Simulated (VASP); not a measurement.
Here is a VASP 6.6.1 calculation.

The input INCAR:

```
PREC = Accurate
ENCUT = 520
EDIFF = 1E-6
ISMEAR = -1
SIGMA = 0.05
LREAL = F
LASPH = T
NELM = 80
ALGO = Normal
ISIF = 2
LWAVE = F
LCHARG = F
GGA = PS
NBANDS = 35
```

KPOINTS

```
regular mesh
0
Gamma
  4 6 6
```

File POSCAR:

```
WS2
1.0
    2.9295537065      1.6924343289     12.7618730473
   -1.7714257405      0.8024970190      6.4662386702
   -0.1927044402     -1.9336784547      6.4681327485
W S
2 4
Direct
    0.0490358859     -0.0515068588     -0.0600372839
    0.4524509903      0.0562126101      0.0476213933
    0.1026250426      0.2650930336      0.2571810965
    0.3987738455      0.7395217272      0.7306748286
    0.6227942628      0.2769463864      0.2689797302
    0.8786177706      0.7276658229      0.7188494996
```

Potentials or basis: VASP PAW PBE potentials, release 64 (W_sv, S).

Launch:

```console
$ cat potpaw_PBE.64/W_sv/POTCAR potpaw_PBE.64/S/POTCAR > POTCAR
$ mpirun -np 1 vasp_std > vasp.out
```

(1) What does it give for the pressure?

(2) Estimate the largest force.

(3) Predict the band gap on the k mesh.

Results:

(1) 0.2 GPa.

(2) 0.028 eV/Å.

(3) 0.17 eV (least direct gap 0.18 eV).

Caveat: the PAW data sets were made with another functional, which shifts forces and pressure a little; spin-orbit coupling is left out, which moves the levels of the heavy elements.

The PBEsol single point behind this (6 atoms in its input) took 10 min of wall time on one MPI rank of Intel Xeon 6975P-C (Granite Rapids). The host was shared with other jobs, which can slow a run.
